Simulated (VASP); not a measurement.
# NiO (rocksalt type) (Fm-3m) in VASP: a series of runs

The runs below take NiO (rocksalt type) through electric field gradients, with PBE.

Everything below comes from runs of VASP 6.6.1. Logs are shortened: lines on timing, memory, paths and dates and some standing lists are left out, and cuts for length are marked.

### Step 1. The cell of the first run

The structure is cubic, space group Fm-3m (No. 225). Conventional cell: a = 4.217 Å, b = 4.217 Å, c = 4.217 Å, α = 90.00°, β = 90.00°, γ = 90.00°. Within 2.8 Å of Ni (site symmetry m-3m) lie 6 O at 2.11 Å. Within 2.8 Å of O (site symmetry m-3m) lie 6 Ni at 2.11 Å.

### Step 2. Electric field gradients, PBE, collinear spin, ferromagnetic start

File INCAR:

```
SYSTEM = NiO
PREC     = Accurate       ! precision mode
ENCUT    = 520            ! plane-wave cutoff, eV
EDIFF    = 1E-8           ! SCF threshold, eV
ISMEAR   = -1             ! smearing method
SIGMA    = 0.03           ! smearing width, eV
LREAL    = .FALSE.        ! projectors in reciprocal space
LASPH    = .TRUE.         ! aspherical terms in the spheres
NELM     = 150            ! most SCF steps
ALGO     = Normal         ! electronic algorithm
ISIF     = 2              ! what is computed and relaxed
LWAVE    = .FALSE.        ! write WAVECAR
LCHARG   = .FALSE.        ! write CHGCAR
ISPIN    = 2              ! spin polarisation
MAGMOM   = 1.5 0          ! initial moments
LORBIT   = 11             ! projections on sites
LMAXMIX  = 4              ! l up to which the mixer works
GGA      = PE             ! functional
LEFG     = .TRUE.       
NBANDS   = 19             ! bands
```

File KPOINTS:

```
Automatic mesh
0
G
  16 16 16
  0 0 0
```

File POSCAR:

```
NiO
1.0
    0.0000000000      2.1084809331      2.1084809331
    2.1084809331      0.0000000000      2.1084809331
    2.1084809331      2.1084809331      0.0000000000
Ni O
1 1
Direct
    0.0000000000      0.0000000000      0.0000000000
    0.5000000000      0.5000000000      0.5000000000
```

Potentials or basis: VASP PAW PBE potentials, release 64 (Ni, O).

Run with:

```console
cat potpaw_PBE.64/Ni/POTCAR potpaw_PBE.64/O/POTCAR > POTCAR
mpirun -np 1 vasp_std > vasp.out
```

OUTCAR:

```text
SYSTEM = NiO
   PREC = Accurate
   ENCUT = 520
   EDIFF = 1E-8
   ISMEAR = -1
   LREAL = .FALSE.
   LASPH = .TRUE.
   NELM = 150
   ISIF = 2
   ISPIN = 2
   LORBIT = 11
   GGA = PE

 ion  position               nearest neighbor table
   1  0.000  0.000  0.000-   2 2.11   2 2.11   2 2.11   2 2.11   2 2.11   2 2.11
   2  0.500  0.500  0.500-   1 2.11   1 2.11   1 2.11   1 2.11   1 2.11   1 2.11

  LATTYP: Found a face centered cubic cell.
 ALAT       =     4.2169618662

  Lattice vectors:

 A1 = (   0.0000000000,   2.1084809331,   2.1084809331)
 A2 = (   2.1084809331,   0.0000000000,   2.1084809331)
 A3 = (   2.1084809331,   2.1084809331,   0.0000000000)

Analysis of symmetry for initial positions (statically):
=====================================================================
 Subroutine PRICEL returns:
 Original cell was already a primitive cell.

 Routine SETGRP: Setting up the symmetry group for a
 face centered cubic supercell.

 Subroutine GETGRP returns: Found 48 space group operations
 (whereof 48 operations were pure point group operations)
 out of a pool of 48 trial point group operations.

The static configuration has the point symmetry O_h .

Analysis of symmetry for dynamics (positions and initial velocities):
=====================================================================
 Subroutine PRICEL returns:
 Original cell was already a primitive cell.

 Routine SETGRP: Setting up the symmetry group for a
 face centered cubic supercell.

 Subroutine GETGRP returns: Found 48 space group operations
 (whereof 48 operations were pure point group operations)
 out of a pool of 48 trial point group operations.

The dynamic configuration has the point symmetry O_h .

Analysis of structural, dynamic, and magnetic symmetry:
=====================================================================
 Subroutine PRICEL returns:
 Original cell was already a primitive cell.

 Routine SETGRP: Setting up the symmetry group for a
 face centered cubic supercell.

 Subroutine GETGRP returns: Found 48 space group operations
 (whereof 48 operations were pure point group operations)
 out of a pool of 48 trial point group operations.

The overall configuration has the point symmetry O_h .

 Subroutine INISYM returns: Found 48 space group operations
 (whereof 48 operations are pure point group operations),
 and found     1 'primitive' translations

----------------------------------------------------------------------------------------

                                     Primitive cell

  volume of cell :      18.7473

  direct lattice vectors                    reciprocal lattice vectors
     0.000000000  2.108480933  2.108480933    -0.237137549  0.237137549  0.237137549
     2.108480933  0.000000000  2.108480933     0.237137549 -0.237137549  0.237137549
     2.108480933  2.108480933  0.000000000     0.237137549  0.237137549 -0.237137549

  length of vectors
     2.981842332  2.981842332  2.981842332     0.410734283  0.410734283  0.410734283

  position of ions in fractional coordinates (direct lattice)
     0.000000000  0.000000000  0.000000000
     0.500000000  0.500000000  0.500000000

  ion indices of the primitive-cell ions
   primitive index   ion index
                 1           1
                 2           2

----------------------------------------------------------------------------------------

 KPOINTS: Automatic mesh

Automatic generation of k-mesh.
 Grid dimensions read from file:
 generate k-points for:   16   16   16

 Generating k-lattice:

  Cartesian coordinates                     Fractional coordinates (reciprocal lattice)
    -0.014821097  0.014821097  0.014821097     0.062500000  0.000000000  0.000000000
     0.014821097 -0.014821097  0.014821097     0.000000000  0.062500000  0.000000000
     0.014821097  0.014821097 -0.014821097     0.000000000  0.000000000  0.062500000

  Length of vectors
     0.025670893  0.025670893  0.025670893

  Shift w.r.t. Gamma in fractional coordinates (k-lattice)
     0.000000000  0.000000000  0.000000000

 Subroutine IBZKPT returns following result:
 ===========================================

 Found    145 irreducible k-points:

 Following reciprocal coordinates:
            Coordinates               Weight
  0.000000  0.000000  0.000000      1.000000
  0.062500  0.000000  0.000000      8.000000
  0.125000  0.000000  0.000000      8.000000
  0.187500  0.000000  0.000000      8.000000
  0.250000  0.000000  0.000000      8.000000
  0.312500  0.000000  0.000000      8.000000
[... 16 lines left out ...]
 -0.125000  0.062500  0.000000     24.000000
 -0.062500  0.062500  0.000000     12.000000
 [... further k-points ...]
   k-points           NKPTS =    145   k-points in BZ     NKDIM =    145   number of bands    NBANDS=     19
   number of dos      NEDOS =    301   number of ions     NIONS =      2
   total plane-waves  NPLWV =  13824
   dimension x,y,z NGX =    24 NGY =   24 NGZ =   24
   dimension x,y,z NGXF=    48 NGYF=   48 NGZF=   48
   ions per type =               1   1
   NGX,Y,Z   is equivalent  to a cutoff of  13.38, 13.38, 13.38 a.u.
   NGXF,Y,Z  is equivalent  to a cutoff of  26.76, 26.76, 26.76 a.u.
 SYSTEM =  NiO
   PREC   = accura    normal or accurate (medium, high low for compatibility)
   ISTART =      0    job   : 0-new  1-cont  2-samecut
   ICHARG =      2    charge: 1-file 2-atom 10-const
   ISPIN  =      2    spin polarized calculation?
   LNONCOLLINEAR =      F non collinear calculations
   LSORBIT =      F    spin-orbit coupling
   LASPH  =      T    aspherical Exc in radial PAW
   ENCUT  =  520.0 eV  38.22 Ry    6.18 a.u.   5.54  5.54  5.54*2*pi/ulx,y,z
   NELM   =    150;   NELMIN=  2; NELMDL= -5     # of ELM steps
   EDIFF  = 0.1E-07   stopping-criterion for ELM
   LREAL  =      F    real-space projection
   EDIFFG = 0.1E-06   stopping-criterion for IOM
   NSW    =      0    number of steps for IOM
   IBRION =     -1    ionic relax: 0-MD 1-quasi-New 2-CG
   NFREE  =      0    steps in history (QN), initial steepest desc. (CG)
   ISIF   =      2    stress and relaxation
   ISYM   =      2    0-nonsym 1-usesym 2-fastsym
   POTIM  = 0.5000    time-step for ionic-motion
   TEBEG  =    0.0;   TEEND  =   0.0 temperature during run
   PSTRESS=    0.0 pullay stress
   NELECT =      16.0000    total number of electrons
   NUPDOWN=      -1.0000    fix difference up-down
   EMIN   =  10.00;   EMAX   =-10.00  energy-range for DOS
   EFERMI =   0.00;   METHOD = LEGACY
   ISMEAR =    -1;   SIGMA  =   0.03  broadening in eV -4-tet -1-fermi 0-gaus
   EFERMI_NEDOS =   21; number of points for ismear=-14 and -15
   IALGO  =     38    algorithm
   IMIX   =      4    mixing-type and parameters
     AMIX     =   0.40;   BMIX     =  1.00
     AMIX_MAG =   1.60;   BMIX_MAG =  1.00
  volume/ion in A,a.u.               =       9.37        63.26
  Fermi-wavevector in a.u.,A,eV,Ry     =   1.552870  2.934499 32.809167  2.411406
  Thomas-Fermi vector in A             =   2.657183
   LORBIT       =     11    0 simple, 1 ext, 2 COOP (PROOUT), +10 PAW based schemes
   GGA     = PE    functional components
   LHFCALC =     F    Hartree Fock is set to
   AEXX    =    0.0000 exact exchange contribution
   IVDW    =     0    specifies the selected vdW correction
   LEPSILON=     F    determine dielectric tensor
   LRPA    =     F    only Hartree local field effects (RPA)
 spin polarized calculation
  energy-cutoff  :      520.00
  volume of cell :       18.75
 maximum number of plane-waves:       531
 NGX is ok and might be reduce to    24
   NGX = 11   NGY = 11   NGZ = 11

 number of electron      16.0000014 magnetization       1.7786769

 Free energy of the ion-electron system (eV)
  ---------------------------------------------------
  ext. energy  EPLUGINS =         0.00000000
  ---------------------------------------------------
  free energy    TOTEN  =       -11.48070481 eV

  energy without entropy =      -11.47719665  energy(sigma->0) =      -11.47895073

 E-fermi :   7.4735     XC(G=0): -12.5108

 val. band max:        7.4714259522   @ k =   0.4375   0.1250   0.0625
 cond. band min:       7.4751023308   @ k =  -0.3750   0.1875   0.0000
 fundamental gap:      0.0036763786
 Fermi energy:         7.4735349764

 spin component 1

 k-point     1 :       0.0000    0.0000    0.0000
  band No.  band energies     occupation
      1     -12.6143      1.00000
      2       4.3627      1.00000
      3       4.3628      1.00000
      4       4.6080      1.00000
      5       4.6080      1.00000
      6       4.6080      1.00000
[... 11 lines left out ...]
     18      33.0361      0.00000
     19      33.0361      0.00000
[... 485 lines left out ...]
 k-point    24 :      -0.0625    0.0625    0.0000
  band No.  band energies     occupation
      1     -12.5030      1.00000
      2       3.4440      1.00000
      3       3.4669      1.00000
      4       4.1185      1.00000
      5       4.6381      1.00000
      6       4.9201      1.00000
[... 11 lines left out ...]
     18      33.9127      0.00000
     19      35.0364      0.00000

 [... further k-points ...]

 spin component 2

 k-point     1 :       0.0000    0.0000    0.0000
  band No.  band energies     occupation
      1     -12.1656      1.00000
      2       5.1242      1.00000
      3       5.1242      1.00000
      4       5.1242      1.00000
      5       5.7001      1.00000
      6       5.7003      1.00000
[... 11 lines left out ...]
     18      33.6357      0.00000
     19      33.6359      0.00000
[... 485 lines left out ...]
 k-point    24 :      -0.0625    0.0625    0.0000
  band No.  band energies     occupation
      1     -12.0508      1.00000
      2       4.1536      1.00000
      3       4.6339      1.00000
      4       4.6994      1.00000
      5       5.7459      1.00000
      6       5.9617      1.00000
[... 11 lines left out ...]
     18      34.4941      0.00000
     19      35.6302      0.00000

 [... further k-points ...]

------------------------ aborting loop because EDIFF is reached ----------------------------------------

  FORCE on cell =-STRESS in cart. coord.  units (eV):
  Direction    XX          YY          ZZ          XY          YZ          ZX
  --------------------------------------------------------------------------------------
  -------------------------------------------------------------------------------------
  Total       -0.0501542     -0.0501542     -0.0501542     -0.0000000      0.0000000      0.0000000
  in kB       -4.2862618     -4.2862618     -4.2862618     -0.0000000      0.0000000      0.0000000
  external PRESSURE =      -4.2862618 kB  Pullay stress =       0.0000000 kB

 VOLUME and BASIS-vectors are now :
 -----------------------------------------------------------------------------
  energy-cutoff  :      520.00
  volume of cell :       18.75
      direct lattice vectors                 reciprocal lattice vectors
     0.000000000  2.108480933  2.108480933    -0.237137549  0.237137549  0.237137549
     2.108480933  0.000000000  2.108480933     0.237137549 -0.237137549  0.237137549
     2.108480933  2.108480933  0.000000000     0.237137549  0.237137549 -0.237137549

 POSITION                                       TOTAL-FORCE (eV/Angst)
 -----------------------------------------------------------------------------------
      0.00000      0.00000      0.00000        -0.000000     -0.000000     -0.000000
      2.10848      2.10848      2.10848         0.000000      0.000000      0.000000
 -----------------------------------------------------------------------------------
    total drift:                                0.000000     -0.000000     -0.000000

  FREE ENERGIE OF THE ION-ELECTRON SYSTEM (eV)
  ---------------------------------------------------
  free  energy   TOTEN  =       -11.4807048122 eV

  energy  without entropy=      -11.4771966491  energy(sigma->0) =      -11.47895073

 Electric field gradients (V/A^2)
---------------------------------------------------------------------
 ion       V_xx      V_yy      V_zz      V_xy      V_xz      V_yz
---------------------------------------------------------------------
   1       0.000    -0.000    -0.000    -0.003    -0.003    -0.003
   2       0.000     0.000    -0.000    -0.002    -0.002    -0.002
---------------------------------------------------------------------

 Electric field gradients after diagonalization (V/A^2)
 (convention: |V_zz| > |V_xx| > |V_yy|)
----------------------------------------------------------------------
 ion       V_xx      V_yy      V_zz     asymmetry (V_yy - V_xx)/ V_zz
----------------------------------------------------------------------
   1       0.003     0.003    -0.005       0.000
   2       0.002     0.002    -0.004       0.000
----------------------------------------------------------------------

           NMR quadrupolar parameters

 Cq : quadrupolar parameter    Cq=e*Q*V_zz/h
 eta: asymmetry parameters     (V_yy - V_xx)/ V_zz
 Q  : nuclear electric quadrupole moment in mb (millibarn)
----------------------------------------------------------------------
 ion       Cq(MHz)       eta       Q (mb)
----------------------------------------------------------------------
   1      -0.000       0.000       1.000
   2      -0.000       0.000       1.000
----------------------------------------------------------------------

 total charge

# of ion       s       p       d       tot
------------------------------------------
    1        0.323   0.383   8.227   8.933
    2        1.556   3.409   0.000   4.966
--------------------------------------------------
tot          1.879   3.793   8.227  13.899

 magnetization (x)

# of ion       s       p       d       tot
------------------------------------------
    1        0.011   0.015   1.434   1.460
    2        0.027   0.246   0.000   0.274
--------------------------------------------------
tot          0.039   0.261   1.434   1.734
```

It took 2.7 min on 1 thread of AMD EPYC 7R43 (Zen 3), shared host; peak memory 0.16 GiB.

Results:

* Free energy: -11.4807 eV
* Pressure: -0.4 GPa
* Net moment: 1.78 μB per cell
* Site moments: Ni +1.46; O +0.27 μB
* Largest electric field gradient by atom: zero within the noise of the run
* Valence electrons inside the program's atomic spheres: Ni 8.93; O 4.97

Caveat: a cell with one magnetic atom can't hold antiferromagnetic order, which such compounds often take; semilocal functionals often make such compounds metallic where correlation or magnetic order opens a gap, which also shifts bond lengths. With open d or f shells a metallic result of PBE can be an artefact of self-interaction; +U or a hybrid may open a gap.

[end of part 1 of 2]
